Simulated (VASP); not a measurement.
# Si4C3 (P-43m) in VASP: single point with PBE

Aim: the single point of Si4C3 with PBE.

Everything below comes from runs of VASP 6.6.1. Logs are shortened: lines on timing, memory, paths and dates and some standing lists are left out, and cuts for length are marked.

### 1 The cell of the first run

It takes space group P-43m (No. 215, cubic). The conventional cell has a = 4.357 Å, b = 4.357 Å, c = 4.357 Å, α = 90.00°, β = 90.00°, γ = 90.00°. Within 2.5 Å of Si (site symmetry 3m) lie 3 C at 1.89 Å. Within 2.5 Å of C (site symmetry -42m) lie 4 Si at 1.89 Å.

### 2 Single point, PBE

POSCAR reads:

```
Si4C3
1.0
    4.3572489733      0.0000000000      0.0000000000
    0.0000000000      4.3572489733      0.0000000000
    0.0000000000      0.0000000000      4.3572489733
Si C
4 3
Direct
    0.2519338570      0.7480661430      0.2519338570
    0.7480661430      0.2519338570      0.2519338570
    0.2519338570      0.2519338570      0.7480661430
    0.7480661430      0.7480661430      0.7480661430
    0.0000000000      0.0000000000      0.5000000000
    0.5000000000      0.0000000000      0.0000000000
    0.0000000000      0.5000000000      0.0000000000
```

INCAR.step1 reads:

```
SYSTEM = Si4C3
ALGO = Normal ; EDIFF = 1E-7
ENCUT = 520 ; GGA = PE
ISIF = 2 ; ISMEAR = 0
LASPH = .True. ; LCHARG = .True.
LREAL = .False. ; LWAVE = .False.
NBANDS = 23 ; NELM = 100
PREC = Accurate ; SIGMA = 0.1
```

KPOINTS.step1 reads:

```
k-points
0
Gamma
  8 8 8
  0 0 0
```

INCAR.step2 reads:

```
SYSTEM = Si4C3
ALGO = Normal ; EDIFF = 1E-7
ENCUT = 520 ; GGA = PE
ICHARG = 11 ; ISIF = 2
ISMEAR = -5 ; LASPH = .True.
LCHARG = .False. ; LORBIT = 11
LREAL = .False. ; LWAVE = .False.
NEDOS = 1001 ; NELM = 100
PREC = Accurate ; SIGMA = 0.1
```

KPOINTS.step2 reads:

```
k-points
0
Gamma
  12 12 12
  0 0 0
```

Potentials or basis: VASP PAW PBE potentials, release 64 (Si, C).

Launch:

```bash
> cat potpaw_PBE.64/Si/POTCAR potpaw_PBE.64/C/POTCAR > POTCAR
> cp INCAR.step1 INCAR
> cp KPOINTS.step1 KPOINTS
> mpirun -np 1 vasp_std > vasp.out
> cp INCAR.step2 INCAR
> cp KPOINTS.step2 KPOINTS
> mpirun -np 1 vasp_std > vasp.out
```

OUTCAR:

```text
SYSTEM = Si4C3
   EDIFF = 1E-7
   ENCUT = 520
   GGA = PE
   ICHARG = 11
   ISIF = 2
   ISMEAR = -5
   LASPH = .True.
   LORBIT = 11
   LREAL = .False.
   NELM = 100
   PREC = Accurate

 ion  position               nearest neighbor table
   1  0.252  0.748  0.252-   5 1.89   6 1.89   7 1.89   2 3.06   3 3.06   4 3.06   2 3.08   3 3.08
                             3 3.08   4 3.08   2 3.08   4 3.08   3 3.10   2 3.10   4 3.10
   2  0.748  0.252  0.252-   5 1.89   6 1.89   7 1.89   1 3.06   3 3.06   4 3.06   1 3.08   3 3.08
                             3 3.08   4 3.08   1 3.08   4 3.08   3 3.10   1 3.10   4 3.10
   3  0.252  0.252  0.748-   5 1.89   6 1.89   7 1.89   1 3.06   2 3.06   4 3.06   1 3.08   2 3.08
                             1 3.08   4 3.08   2 3.08   4 3.08   1 3.10   2 3.10   4 3.10
   4  0.748  0.748  0.748-   5 1.89   6 1.89   7 1.89   1 3.06   2 3.06   3 3.06   1 3.08   3 3.08
                             2 3.08   3 3.08   1 3.08   2 3.08   1 3.10   2 3.10   3 3.10
   5  0.000  0.000  0.500-   1 1.89   2 1.89   3 1.89   4 1.89
   6  0.500  0.000  0.000-   1 1.89   2 1.89   3 1.89   4 1.89
   7  0.000  0.500  0.000-   1 1.89   2 1.89   3 1.89   4 1.89

  LATTYP: Found a simple cubic cell.
 ALAT       =     4.3572489733

  Lattice vectors:

 A1 = (   4.3572489733,   0.0000000000,   0.0000000000)
 A2 = (   0.0000000000,   4.3572489733,   0.0000000000)
 A3 = (   0.0000000000,   0.0000000000,   4.3572489733)

Analysis of symmetry for initial positions (statically):
=====================================================================
 Subroutine PRICEL returns:
 Original cell was already a primitive cell.

 Routine SETGRP: Setting up the symmetry group for a
 simple cubic supercell.

 Subroutine GETGRP returns: Found 24 space group operations
 (whereof 24 operations were pure point group operations)
 out of a pool of 48 trial point group operations.

The static configuration has the point symmetry T_d .

Analysis of symmetry for dynamics (positions and initial velocities):
=====================================================================
 Subroutine PRICEL returns:
 Original cell was already a primitive cell.

 Routine SETGRP: Setting up the symmetry group for a
 simple cubic supercell.

 Subroutine GETGRP returns: Found 24 space group operations
 (whereof 24 operations were pure point group operations)
 out of a pool of 48 trial point group operations.

The dynamic configuration has the point symmetry T_d .

 Subroutine INISYM returns: Found 24 space group operations
 (whereof 24 operations are pure point group operations),
[... 121 lines left out ...]
   EMIN   =  10.00;   EMAX   =-10.00  energy-range for DOS
   EFERMI =   0.00;   METHOD = LEGACY
   ISMEAR =    -5;   SIGMA  =   0.10  broadening in eV -4-tet -1-fermi 0-gaus
   EFERMI_NEDOS =   21; number of points for ismear=-14 and -15
   IALGO  =     38    algorithm
   IMIX   =      4    mixing-type and parameters
     AMIX     =   0.40;   BMIX     =  1.00
     AMIX_MAG =   1.60;   BMIX_MAG =  1.00
  volume/ion in A,a.u.               =      11.82        79.75
  Fermi-wavevector in a.u.,A,eV,Ry     =   1.140902  2.155993 17.710134  1.301658
  Thomas-Fermi vector in A             =   2.277604
   LORBIT       =     11    0 simple, 1 ext, 2 COOP (PROOUT), +10 PAW based schemes
   GGA     = PE    functional components
   LHFCALC =     F    Hartree Fock is set to
   AEXX    =    0.0000 exact exchange contribution
   IVDW    =     0    specifies the selected vdW correction
   LEPSILON=     F    determine dielectric tensor
   LRPA    =     F    only Hartree local field effects (RPA)
 non-spin polarized calculation
 Fermi weights with tetrahedron method with Bloechl corrections
  energy-cutoff  :      520.00
  volume of cell :       82.73
 maximum number of plane-waves:      2272

 number of electron      28.0000005 magnetization

 Free energy of the ion-electron system (eV)
  ---------------------------------------------------
  ext. energy  EPLUGINS =         0.00000000
  ---------------------------------------------------
  free energy    TOTEN  =       -47.52347575 eV

  energy without entropy =      -47.52347575  energy(sigma->0) =      -47.52347575

 E-fermi :   9.1022     XC(G=0): -11.0137

 val. band max:        9.0868825123   @ k =   0.0833   0.0833   0.0000
 cond. band min:       9.0495241451   @ k =   0.5000   0.2500   0.1667
 fundamental gap:     -0.0373583672
 Fermi energy:         9.1021928897

 k-point     1 :       0.0000    0.0000    0.0000
  band No.  band energies     occupation
      1      -7.5565      2.00000
      2      -3.1870      2.00000
      3      -3.1870      2.00000
      4       0.0382      2.00000
      5       0.0382      2.00000
      6       0.0382      2.00000
[... 481 lines left out ...]
      5       0.9739      2.00000
      6       1.8959      2.00000
[... 10 lines left out ...]
     17      12.1660      0.00000
     18      13.6058      0.00000

 [... further k-points ...]
[... 5 lines left out ...]
  --------------------------------------------------------------------------------------
  -------------------------------------------------------------------------------------
  Total        0.0433945      0.0433945      0.0433945      0.0000000      0.0000000     -0.0000000
  in kB        0.8404420      0.8404420      0.8404420      0.0000000      0.0000000     -0.0000000
  external PRESSURE =       0.8404420 kB  Pullay stress =       0.0000000 kB

 VOLUME and BASIS-vectors are now :
 -----------------------------------------------------------------------------
  energy-cutoff  :      520.00
  volume of cell :       82.73
      direct lattice vectors                 reciprocal lattice vectors
     4.357248973  0.000000000  0.000000000     0.229502607  0.000000000  0.000000000
     0.000000000  4.357248973  0.000000000     0.000000000  0.229502607  0.000000000
     0.000000000  0.000000000  4.357248973     0.000000000  0.000000000  0.229502607

 POSITION                                       TOTAL-FORCE (eV/Angst)
 -----------------------------------------------------------------------------------
      1.09774      3.25951      1.09774        -0.010883      0.010883     -0.010883
      3.25951      1.09774      1.09774         0.010883     -0.010883     -0.010883
      1.09774      1.09774      3.25951        -0.010883     -0.010883      0.010883
      3.25951      3.25951      3.25951         0.010883      0.010883      0.010883
      0.00000      0.00000      2.17862         0.000000     -0.000000     -0.000000
      2.17862      0.00000      0.00000        -0.000000     -0.000000     -0.000000
      0.00000      2.17862      0.00000         0.000000     -0.000000     -0.000000
 -----------------------------------------------------------------------------------
    total drift:                               -0.000000     -0.000000      0.000000

  FREE ENERGIE OF THE ION-ELECTRON SYSTEM (eV)
  ---------------------------------------------------
  free  energy   TOTEN  =       -47.5234757485 eV

  energy  without entropy=      -47.5234757485  energy(sigma->0) =      -47.52347575

 total charge

# of ion       s       p       d       tot
------------------------------------------
    1        0.749   0.881   0.000   1.631
    2        0.749   0.881   0.000   1.631
    3        0.749   0.881   0.000   1.631
    4        0.749   0.881   0.000   1.631
    5        0.856   1.649   0.000   2.505
    6        0.856   1.649   0.000   2.505
    7        0.856   1.649   0.000   2.505
--------------------------------------------------
tot          5.566   8.473   0.000  14.039
```

OSZICAR.step1:

```text
N       E                     dE             d eps       ncg     rms          rms(c)
DAV:   1     0.672011840812E+02    0.67201E+02   -0.12628E+04  1610   0.108E+03
DAV:   2    -0.464456850339E+02   -0.11365E+03   -0.10824E+03  2052   0.187E+02
DAV:   3    -0.530439169612E+02   -0.65982E+01   -0.65440E+01  2126   0.422E+01
DAV:   4    -0.531356919008E+02   -0.91775E-01   -0.91694E-01  2059   0.571E+00
DAV:   5    -0.531371057094E+02   -0.14138E-02   -0.14136E-02  2100   0.677E-01    0.149E+01
DAV:   6    -0.475025980189E+02    0.56345E+01   -0.17647E+01  1897   0.194E+01    0.664E+00
DAV:   7    -0.475753604735E+02   -0.72762E-01   -0.21504E+00  2130   0.697E+00    0.307E+00
DAV:   8    -0.475470266242E+02    0.28334E-01   -0.11272E-01  1921   0.169E+00    0.104E+00
DAV:   9    -0.475426680441E+02    0.43586E-02   -0.16776E-02  2109   0.733E-01    0.163E-01
DAV:  10    -0.475428428203E+02   -0.17478E-03   -0.32393E-03  1929   0.279E-01    0.823E-02
DAV:  11    -0.475428407686E+02    0.20518E-05   -0.22969E-04  2135   0.810E-02    0.305E-02
DAV:  12    -0.475428424742E+02   -0.17056E-05   -0.33262E-05  2025   0.309E-02    0.147E-02
DAV:  13    -0.475428420729E+02    0.40128E-06   -0.13113E-05  2109   0.176E-02    0.314E-03
DAV:  14    -0.475428422791E+02   -0.20620E-06   -0.89137E-07  2060   0.490E-03    0.131E-03
DAV:  15    -0.475428423604E+02   -0.81254E-07   -0.57908E-08  1295   0.137E-03
   1 F= -.47542842E+02 E0= -.47540911E+02  d E =-.386335E-02
```

Wall time 86 s (1 thread of Intel Xeon Platinum 8259CL at 2.50GHz (Skylake/Cascade Lake), shared host); peak memory 0.23 GiB.

What came out:

* Valence electrons inside the program's atomic spheres: Si 1.63; C 2.50
